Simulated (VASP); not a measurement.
A run of VASP 6.6.1 is set up as follows.

File INCAR:

```
SYSTEM = Sn
ALGO = Normal
EDIFF = 1E-6
ENCUT = 500
GGA_COMPAT = .FALSE.
ISIF = 2
ISMEAR = 1
LASPH = .TRUE.
LCHARG = .FALSE.
LREAL = .FALSE.
LWAVE = .FALSE.
NBANDS = 21
NELM = 120
PREC = Accurate
SIGMA = 0.05
```

KPOINTS

```
k-points
0
G
  13 13 13
  0 0 0
```

Contents of POSCAR:

```
Sn
1.0
    0.0000000000      3.2376710680      3.2376710680
    3.2376710680      0.0000000000      3.2376710680
    3.2376710680      3.2376710680      0.0000000000
Sn
2
Direct
    0.0000000000      0.0000000000      0.0000000000
    0.2500000000      0.2500000000      0.2500000000
```

Potentials or basis: VASP PAW LDA potentials, release 64 (Sn_d).

Command:

```sh
$ cat potpaw_LDA.64/Sn_d/POTCAR > POTCAR
$ mpirun -np 1 vasp_std > vasp.out
```

Question: What does it give for the band gap on the k mesh?

Answer: Zero (bands 14 and 15 overlap by 0.16 eV).

Question: Estimate the pressure.

Answer: 0.0 GPa.

Caveat: spin-orbit coupling is left out, which moves the levels of the heavy elements.

Timing: the LDA single point behind this (2 atoms in its input) took 54 s of wall time on one MPI rank of Intel Xeon 8481C. The host was shared with other jobs, which can slow a run.
